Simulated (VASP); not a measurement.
Set up this calculation in VASP 6.6.1, as the native input.

| Item | Value |
| --- | --- |
| Task | single point |
| Functional | PBEsol |
| Potentials or basis | VASP PAW PBE potentials, release 64 (Ca_sv, O) |
| Cutoff | 600 eV |
| k mesh | 4 × 4 × 4 |
| Occupations | gaussian, width 0.01 eV |
| Spin | no spin polarisation |
| Dipole correction | no |
| Further INCAR settings | ALGO = Normal; EDIFF = 1e-06; NBANDS = 15 |

The structure of CaO lies in POSCAR:

```
CaO
1.0
    0.0000000000      2.6067317366      2.6067317366
    2.6067317366      0.0000000000      2.6067317366
    2.6067317366      2.6067317366      0.0000000000
Ca O
1 1
Direct
    0.0000000000      0.0000000000      0.0000000000
    0.2500000000      0.2500000000      0.2500000000
```

The input as run:

INCAR

```
SYSTEM = CaO
  PREC = Accurate
  ENCUT = 600
  EDIFF = 1E-6
  ISMEAR = 0
  SIGMA = 0.01
  LREAL = .False.
  LASPH = .True.
  NELM = 120
  ALGO = Normal
  ISIF = 2
  LWAVE = .False.
  LCHARG = .False.
  GGA = PS
  NBANDS = 15
  GGA_COMPAT = .False.
```

KPOINTS

```
regular mesh
0
Gamma
  4 4 4
  0 0 0
```

Potentials or basis: VASP PAW PBE potentials, release 64 (Ca_sv, O).

The run is started by

```sh
$ cat potpaw_PBE.64/Ca_sv/POTCAR potpaw_PBE.64/O/POTCAR > POTCAR
$ mpirun -np 1 vasp_std > vasp.out
```

Results of the run:

```json
{
  "Pressure": "-1.1 GPa",
  "Band gap on the k mesh": "3.20 eV (least direct gap 3.83 eV)"
}
```

Caveat: the k points lie up to 0.52 Å⁻¹ apart; the structure was generated, so it needn't be the stable form of CaO; the PAW data sets were made with another functional, which shifts forces and pressure a little.

Wall time 5.8 s on 1 thread of Intel Xeon 8259CL, with other jobs on the host, peak memory 0.16 GiB.
